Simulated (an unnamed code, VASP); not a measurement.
## Li2Se in VASP and in the unnamed code

```xyz
3
Lattice="0.0000 2.9935 2.9935 2.9935 0.0000 2.9935 2.9935 2.9935 0.0000" Properties=species:S:1:pos:R:3 pbc="T T T"
Li    1.4967    1.4967    1.4967
Li    4.4902    4.4902    4.4902
Se    0.0000    0.0000    0.0000
```

Alike in both runs: task single point; functional r2SCAN; k mesh 5 × 5 × 5; no spin polarisation.

```csv
,VASP,unnamed code
version,VASP 6.6.1,unnamed code
potentials or method,"VASP PAW PBE potentials, release 64 (Li_sv, Se)",plane waves
plane-wave cutoff (eV),830,500
occupations,"gaussian, width 0.01 eV",fixed
valence electrons in the cell,12,22
```

VASP gave:

```
gap on the k mesh at the Fermi level (eV) : 3.73
pressure (GPa)                            : -0.1
```

Question: What did the unnamed code give for the same quantities?

Answer: gap on the k mesh at the Fermi level (eV): 3.75; pressure (GPa): 0.0.

VASP's potentials were made for PBE, not for r2SCAN. VASP's potentials hold 12 valence electrons a cell and the unnamed code's 22, so a difference there can come from the potentials and not from the codes.

Cost of the runs:

|  | VASP | unnamed code |
| --- | --- | --- |
| wall time | not given | 0.73 s |
| run on | 1 core | 4 threads |
| processor | AMD EPYC 9R45 (Zen 5) | Arm Neoverse V2 |
| launch command | `mpirun -np 1 vasp_std > vasp.out` | `dft run input.yaml --threads 4 --pin off --max-ram 3686MiB --backend cpu --events-out ev --progress --plain --runs-dir out` |

Each time is that of a single run on a host shared with other jobs, which can slow it. A run may also have computed things that aren't shown. The unnamed code was a development build. These times show the scale of the cost.
